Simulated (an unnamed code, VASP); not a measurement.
## Two plane-wave programs on ZnO

```
CELL_PARAMETERS angstrom
3.24931 0.00000 0.00000
-1.62465 2.81398 0.00000
0.00000 0.00000 5.20571
ATOMIC_POSITIONS crystal
Zn 0.66667 0.33333 0.00000
Zn 0.33333 0.66667 0.50000
O 0.33333 0.66667 0.87901
O 0.66667 0.33333 0.37901
```

Alike in both runs: task single point; functional PBE-based screened hybrid with a share of 0.25 of exact exchange and HFSCREEN = 0.2078699; k mesh 5 × 5 × 3; occupations fermi-dirac, width 0.05 eV; no spin polarisation.

```csv
,VASP,unnamed code
version,VASP 6.6.1,unnamed code
potentials or method,"VASP PAW PBE potentials, release 64 (Zn, O_h)",unnamed-code PAW
plane-wave cutoff (eV),1000,420
valence electrons in the cell,36,36
```

```csv
,VASP,unnamed code,unnamed code less VASP
gap on the k mesh at the Fermi level (eV),2.48,2.53,+0.042
least direct gap on the mesh (eV),2.48,2.53,+0.042
rms of the force components (eV/Å),0.047,0.045,-0.0019
```

VASP's potentials were made for PBE, not for PBE-based screened hybrid. Atom by atom the forces differ by 0.002 eV/Å (rms over components).

The k mesh is coarse, so the values compare programs but aren't converged. Noted on the unnamed code's run: odd divisions of the mesh miss points on the zone boundary, where band edges often lie, so the gap on the mesh can be too wide.

Time and hardware:

|  | VASP | unnamed code |
| --- | --- | --- |
| wall time | not given | 20 s |
| run on | 1 core | 1 thread |
| processor | Intel Xeon Platinum 8375C (Ice Lake) | Intel Xeon at 2.3 GHz |
| launch command | `mpirun -np 1 vasp_std > vasp.out` | `dft run input.yaml --threads 1 --pin off --max-ram 3584MiB --backend cpu --events-out ev --progress --plain --runs-dir out` |

Each run was timed once on a host shared with other jobs, which can slow it. A time includes anything else that the run computed. The unnamed code was a development build.
